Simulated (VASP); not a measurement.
# Nb2WS2 (Immm) in VASP: single point with PBE

Aim: the single point of Nb2WS2 with PBE.

Everything below comes from runs of VASP 6.6.1. Logs are shortened: lines on timing, memory, paths and dates and some standing lists are left out, and cuts for length are marked.

## (1) The cell of the first run

It takes space group Immm (No. 71, orthorhombic). The conventional cell has a = 3.731 Å, b = 5.748 Å, c = 7.333 Å, α = 90.00°, β = 90.00°, γ = 90.00°. Nb (site symmetry mm2) has 6 S at 2.67 to 2.74 Å and 7 Nb at 2.89 to 3.73 Å and 4 W at 2.90 to 3.22 Å within 3.8 Å. W (site symmetry mmm) has 4 S at 2.39 Å and 8 Nb at 2.90 to 3.22 Å within 3.3 Å. S (site symmetry m2m) has 2 W at 2.39 Å and 6 Nb at 2.67 to 2.74 Å and 2 S at 2.76 to 2.99 Å within 3.2 Å.

## (2) Single point, PBE

The input, INCAR:

```
ALGO = Normal
EDIFF = 1E-6
ENCUT = 500
GGA = PE
GGA_COMPAT = F
ISIF = 2
ISMEAR = 0
LASPH = T
LCHARG = T
LELF = T
LREAL = F
LVHAR = T
LWAVE = F
NBANDS = 34
NELM = 120
PREC = Accurate
SIGMA = 0.2
```

The input, KPOINTS:

```
k-points
0
Gamma
  5 5 5
```

The input, POSCAR:

```
Nb2WS2
1.0
   -1.8656919484      2.8738285680      3.6664402393
    1.8656919484     -2.8738285680      3.6664402393
    1.8656919484      2.8738285680     -3.6664402393
Nb W S
2 1 2
Direct
    0.6973615591      0.1973615591      0.5000000000
    0.3026384409      0.8026384409      0.5000000000
    0.0000000000      0.0000000000      0.0000000000
    0.2597868838      0.5000000000      0.7597868838
    0.7402131162      0.5000000000      0.2402131162
```

Potentials or basis: VASP PAW PBE potentials, release 64 (Nb_sv, W_sv, S).

The run is started by

```
$ cat potpaw_PBE.64/Nb_sv/POTCAR potpaw_PBE.64/W_sv/POTCAR potpaw_PBE.64/S/POTCAR > POTCAR
$ mpirun -np 1 vasp_std > vasp.out
```

OUTCAR:

```text
EDIFF = 1E-6
   ENCUT = 500
   GGA = PE
   ISIF = 2
   ISMEAR = 0
   LASPH = T
   LREAL = F
   NELM = 120
   PREC = Accurate

 ion  position               nearest neighbor table
   1  0.697  0.197  0.500-   4 2.67   5 2.67   4 2.74   5 2.74   5 2.74   4 2.74   2 2.89   3 2.90
                             3 2.90   3 3.22   3 3.22
   2  0.303  0.803  0.500-   4 2.67   5 2.67   5 2.74   5 2.74   4 2.74   4 2.74   1 2.89   3 2.90
                             3 2.90   3 3.22   3 3.22
   3  0.000  0.000  0.000-   4 2.39   5 2.39   4 2.39   5 2.39   2 2.90   1 2.90   1 2.90   2 2.90
                             1 3.22   1 3.22   2 3.22   2 3.22
   4  0.260  0.500  0.760-   3 2.39   3 2.39   2 2.67   1 2.67   2 2.74   2 2.74   1 2.74   1 2.74
                             5 2.76
   5  0.740  0.500  0.240-   3 2.39   3 2.39   1 2.67   2 2.67   2 2.74   1 2.74   1 2.74   2 2.74
                             4 2.76

  LATTYP: Found a body centered orthorhombic cell.
 ALAT       =     3.7313838968
 B/A-ratio  =     1.5403553467
 C/A-ratio  =     1.9651905785

  Lattice vectors:

 A1 = (  -1.8656919484,   2.8738285680,   3.6664402393)
 A2 = (   1.8656919484,  -2.8738285680,   3.6664402393)
 A3 = (   1.8656919484,   2.8738285680,  -3.6664402393)

Analysis of symmetry for initial positions (statically):
=====================================================================
 Subroutine PRICEL returns:
 Original cell was already a primitive cell.

 Routine SETGRP: Setting up the symmetry group for a
 body centered orthorhombic supercell.

 Subroutine GETGRP returns: Found  8 space group operations
 (whereof  8 operations were pure point group operations)
 out of a pool of  8 trial point group operations.

The static configuration has the point symmetry D_2h.

Analysis of symmetry for dynamics (positions and initial velocities):
=====================================================================
 Subroutine PRICEL returns:
 Original cell was already a primitive cell.

 Routine SETGRP: Setting up the symmetry group for a
 body centered orthorhombic supercell.

 Subroutine GETGRP returns: Found  8 space group operations
 (whereof  8 operations were pure point group operations)
 out of a pool of  8 trial point group operations.

The dynamic configuration has the point symmetry D_2h.

 Subroutine INISYM returns: Found  8 space group operations
 (whereof  8 operations are pure point group operations),
 and found     1 'primitive' translations

----------------------------------------------------------------------------------------

                                     Primitive cell

  volume of cell :      78.6331

  direct lattice vectors                    reciprocal lattice vectors
    -1.865691948  2.873828568  3.666440239     0.000000000  0.173983934  0.136372058
     1.865691948 -2.873828568  3.666440239     0.267997083  0.000000000  0.136372058
     1.865691948  2.873828568 -3.666440239     0.267997083  0.173983934  0.000000000

  length of vectors
     5.018214933  5.018214933  5.018214933     0.221060506  0.300698811  0.319519711

  position of ions in fractional coordinates (direct lattice)
     0.697361559  0.197361559  0.500000000
     0.302638441  0.802638441  0.500000000
     0.000000000  0.000000000  0.000000000
     0.259786884  0.500000000  0.759786884
     0.740213116  0.500000000  0.240213116

  ion indices of the primitive-cell ions
   primitive index   ion index
                 1           1
                 2           2
                 3           3
                 4           4
                 5           5

----------------------------------------------------------------------------------------

 KPOINTS: k-points

Automatic generation of k-mesh.
 Grid dimensions read from file:
 generate k-points for:    5    5    5

 Generating k-lattice:

  Cartesian coordinates                     Fractional coordinates (reciprocal lattice)
     0.000000000  0.034796787  0.027274412     0.200000000  0.000000000 -0.000000000
     0.053599417  0.000000000  0.027274412     0.000000000  0.200000000  0.000000000
     0.053599417  0.034796787  0.000000000    -0.000000000  0.000000000  0.200000000

  Length of vectors
     0.044212101  0.060139762  0.063903942

  Shift w.r.t. Gamma in fractional coordinates (k-lattice)
     0.000000000  0.000000000  0.000000000

 Subroutine IBZKPT returns following result:
 ===========================================

 Found     27 irreducible k-points:

 Following reciprocal coordinates:
            Coordinates               Weight
  0.000000  0.000000  0.000000      1.000000
  0.200000  0.000000 -0.000000      4.000000
  0.400000  0.000000 -0.000000      4.000000
  0.000000  0.200000 -0.000000      4.000000
  0.200000  0.200000 -0.000000      8.000000
  0.400000  0.200000 -0.000000      8.000000
[... 16 lines left out ...]
 -0.400000 -0.200000  0.200000      4.000000
 -0.200000 -0.200000  0.200000      2.000000
 [... further k-points ...]
   k-points           NKPTS =     27   k-points in BZ     NKDIM =     27   number of bands    NBANDS=     34
   number of dos      NEDOS =    301   number of ions     NIONS =      5
   total plane-waves  NPLWV =  64000
   dimension x,y,z NGX =    40 NGY =   40 NGZ =   40
   dimension x,y,z NGXF=    80 NGYF=   80 NGZF=   80
   ions per type =               2   1   2
   NGX,Y,Z   is equivalent  to a cutoff of  13.25, 13.25, 13.25 a.u.
   NGXF,Y,Z  is equivalent  to a cutoff of  26.50, 26.50, 26.50 a.u.
 SYSTEM =  unknown system
   PREC   = accura    normal or accurate (medium, high low for compatibility)
   ISTART =      0    job   : 0-new  1-cont  2-samecut
   ICHARG =      2    charge: 1-file 2-atom 10-const
   ISPIN  =      1    spin polarized calculation?
   LNONCOLLINEAR =      F non collinear calculations
   LSORBIT =      F    spin-orbit coupling
   LASPH  =      T    aspherical Exc in radial PAW
   ENCUT  =  500.0 eV  36.75 Ry    6.06 a.u.   9.15  9.15  9.15*2*pi/ulx,y,z
   NELM   =    120;   NELMIN=  2; NELMDL= -5     # of ELM steps
   EDIFF  = 0.1E-05   stopping-criterion for ELM
   LREAL  =      F    real-space projection
   EDIFFG = 0.1E-04   stopping-criterion for IOM
   NSW    =      0    number of steps for IOM
   IBRION =     -1    ionic relax: 0-MD 1-quasi-New 2-CG
   NFREE  =      0    steps in history (QN), initial steepest desc. (CG)
   ISIF   =      2    stress and relaxation
   ISYM   =      2    0-nonsym 1-usesym 2-fastsym
   POTIM  = 0.5000    time-step for ionic-motion
   TEBEG  =    0.0;   TEEND  =   0.0 temperature during run
   PSTRESS=    0.0 pullay stress
   NELECT =      52.0000    total number of electrons
   NUPDOWN=      -1.0000    fix difference up-down
   EMIN   =  10.00;   EMAX   =-10.00  energy-range for DOS
   EFERMI =   0.00;   METHOD = LEGACY
   ISMEAR =     0;   SIGMA  =   0.20  broadening in eV -4-tet -1-fermi 0-gaus
   EFERMI_NEDOS =   21; number of points for ismear=-14 and -15
   IALGO  =     38    algorithm
   IMIX   =      4    mixing-type and parameters
     AMIX     =   0.40;   BMIX     =  1.00
     AMIX_MAG =   1.60;   BMIX_MAG =  1.00
  volume/ion in A,a.u.               =      15.73       106.13
  Fermi-wavevector in a.u.,A,eV,Ry     =   1.426289  2.695295 27.678329  2.034300
  Thomas-Fermi vector in A             =   2.546582
   LORBIT       =      0    0 simple, 1 ext, 2 COOP (PROOUT), +10 PAW based schemes
   GGA     = PE    functional components
   LHFCALC =     F    Hartree Fock is set to
   AEXX    =    0.0000 exact exchange contribution
   IVDW    =     0    specifies the selected vdW correction
   LEPSILON=     F    determine dielectric tensor
   LRPA    =     F    only Hartree local field effects (RPA)
 non-spin polarized calculation
 Gauss-broadening in eV      SIGMA  =   0.20
  energy-cutoff  :      500.00
  volume of cell :       78.63
 maximum number of plane-waves:      2008
 NGX is ok and might be reduce to    40

 number of electron      51.9999998 magnetization

 Free energy of the ion-electron system (eV)
  ---------------------------------------------------
  ext. energy  EPLUGINS =         0.00000000
  ---------------------------------------------------
  free energy    TOTEN  =       -41.95884297 eV

  energy without entropy =      -41.88172998  energy(sigma->0) =      -41.92028648

 E-fermi :  11.8175     XC(G=0): -12.4713

 val. band max:       11.8163037422   @ k =   0.2000   0.2000  -0.0000
 cond. band min:      11.8612983648   @ k =  -0.4000  -0.4000   0.4000
 fundamental gap:      0.0449946226
 Fermi energy:        11.8174760008

 k-point     1 :       0.0000    0.0000    0.0000
  band No.  band energies     occupation
      1     -62.1667      2.00000
      2     -43.8176      2.00000
      3     -43.7542      2.00000
      4     -26.6581      2.00000
      5     -26.5602      2.00000
      6     -26.2530      2.00000
[... 26 lines left out ...]
     33      14.7476      0.00000
     34      15.0160      0.00000

 k-point     2 :       0.2000    0.0000   -0.0000
  band No.  band energies     occupation
      1     -62.1668      2.00000
      2     -43.8150      2.00000
      3     -43.7569      2.00000
      4     -26.6583      2.00000
      5     -26.5604      2.00000
      6     -26.2529      2.00000
[... 26 lines left out ...]
     33      14.1058      0.00000
     34      14.7471      0.00000

 k-point     3 :       0.4000    0.0000   -0.0000
  band No.  band energies     occupation
      1     -62.1667      2.00000
      2     -43.8102      2.00000
      3     -43.7617      2.00000
      4     -26.6585      2.00000
      5     -26.5608      2.00000
      6     -26.2527      2.00000
[... 26 lines left out ...]
     33      14.1675      0.00000
     34      14.6341      0.00000
[... 704 lines left out ...]
 k-point    23 :      -0.4000   -0.2000    0.2000
  band No.  band energies     occupation
      1     -62.1667      2.00000
      2     -43.8081      2.00000
      3     -43.7638      2.00000
      4     -26.6600      2.00000
      5     -26.5611      2.00000
      6     -26.2519      2.00000
[... 26 lines left out ...]
     33      14.1256      0.00000
     34      14.6991      0.00000

 k-point    24 :      -0.2000   -0.2000    0.2000
  band No.  band energies     occupation
      1     -62.1668      2.00000
      2     -43.8131      2.00000
      3     -43.7588      2.00000
      4     -26.6595      2.00000
      5     -26.5607      2.00000
      6     -26.2524      2.00000
[... 26 lines left out ...]
     33      14.5927      0.00000
     34      14.6502      0.00000

 [... further k-points ...]
[... 5 lines left out ...]
  --------------------------------------------------------------------------------------
  -------------------------------------------------------------------------------------
  Total        0.1061783      0.0804286     -0.0281938      0.0000000      0.0000000      0.0000000
  in kB        2.1634209      1.6387615     -0.5744580      0.0000000      0.0000000      0.0000000
  external PRESSURE =       1.0759081 kB  Pullay stress =       0.0000000 kB

 VOLUME and BASIS-vectors are now :
 -----------------------------------------------------------------------------
  energy-cutoff  :      500.00
  volume of cell :       78.63
      direct lattice vectors                 reciprocal lattice vectors
    -1.865691948  2.873828568  3.666440239     0.000000000  0.173983934  0.136372058
     1.865691948 -2.873828568  3.666440239     0.267997083  0.000000000  0.136372058
     1.865691948  2.873828568 -3.666440239     0.267997083  0.173983934  0.000000000

 POSITION                                       TOTAL-FORCE (eV/Angst)
 -----------------------------------------------------------------------------------
      0.00000      2.87383      1.44723        -0.000000     -0.000000      0.045693
      1.86569     -0.00000      2.21921         0.000000     -0.000000     -0.045693
      0.00000      0.00000      0.00000         0.000000     -0.000000     -0.000000
      1.86569      1.49317      0.00000         0.000000      0.023364     -0.000000
     -0.00000      1.38066      3.66644         0.000000     -0.023364     -0.000000
 -----------------------------------------------------------------------------------
    total drift:                               -0.000000     -0.000000      0.000000

  FREE ENERGIE OF THE ION-ELECTRON SYSTEM (eV)
  ---------------------------------------------------
  free  energy   TOTEN  =       -41.9588429701 eV

  energy  without entropy=      -41.8817299824  energy(sigma->0) =      -41.92028648
```

Wall time 2.5 min (1 thread of Intel Xeon (Emerald Rapids), shared host); peak memory 0.27 GiB.

What came out:

| Quantity | Value |
| --- | --- |
| Free energy | -41.9588 eV |
| Pressure | 0.1 GPa |
| Largest force | 0.046 eV/Å |
| Band gap on the k mesh | zero (bands 26 and 27 overlap by 0.48 eV) |

Forces in eV/Å, atoms in the order of the input:
```
Nb   0.000  0.000  0.046
Nb   0.000  0.000 -0.046
W    0.000  0.000  0.000
S    0.000  0.023  0.000
S    0.000 -0.023  0.000
```

Stress tensor (GPa, compression positive):
```
 0.22  0.00  0.00
 0.00  0.16  0.00
 0.00  0.00 -0.06
```

Caveat: the k points lie up to 0.38 Å⁻¹ apart; spin-orbit coupling is left out, which moves the levels of the heavy elements.

The gap in the log of VASP goes by the Fermi energy; the results here count the filled bands.